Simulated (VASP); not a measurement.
Li3O2:

```xyz
10
Lattice="4.9056 0.0000 0.0000 0.0000 4.9056 0.0000 0.0000 0.0000 4.9056" Properties=species:S:1:pos:R:3 pbc="T T T"
Li    0.0000    2.4528    2.4528
Li    0.0000    2.4528    0.0000
Li    2.4528    0.0000    2.4528
Li    0.0000    0.0000    2.4528
Li    2.4528    0.0000    0.0000
Li    2.4528    2.4528    0.0000
O     1.2264    1.2264    1.2264
O     1.2264    3.6792    3.6792
O     3.6792    3.6792    1.2264
O     3.6792    1.2264    3.6792
```

Base run:

| Item | Value |
| --- | --- |
| Program | VASP 6.6.1 |
| Functional | PBE |
| Potentials or basis | VASP PAW PBE potentials, release 64 (Li_sv, O) |
| Cutoff | 750 eV |
| k mesh | 4 × 4 × 4 |
| Occupations | gaussian, width 0.1 eV |
| Spin | no spin polarisation |

Its results: band gap on the k mesh zero (bands 21 and 22 overlap by 0.26 eV); pressure -9.7 GPa.

Q: The run is repeated on the same cell with these changes: spin from no spin polarisation to collinear spin, ferromagnetic start; further incar settings from ALGO = Normal; EDIFF = 1e-06; NBANDS = 32 to ALGO = Normal; EDIFF = 1e-06; NBANDS = 36. What comes out?

A: Band gap on the k mesh zero (filled and empty bands overlap); pressure -9.5 GPa; net moment 2.00 μB per cell; site moments Li -0.00; O +0.41 μB.

Caveats: the cell stands under tension.

Timing: of two timed runs behind this (PBE single point; inputs of 10 atoms), the shorter needed 78 s of wall time and the longer 3.2 min, on one MPI rank of virtual AMD Turin. Launch command: `mpirun -np 1 vasp_std > vasp.out`. The hosts were shared with other jobs.
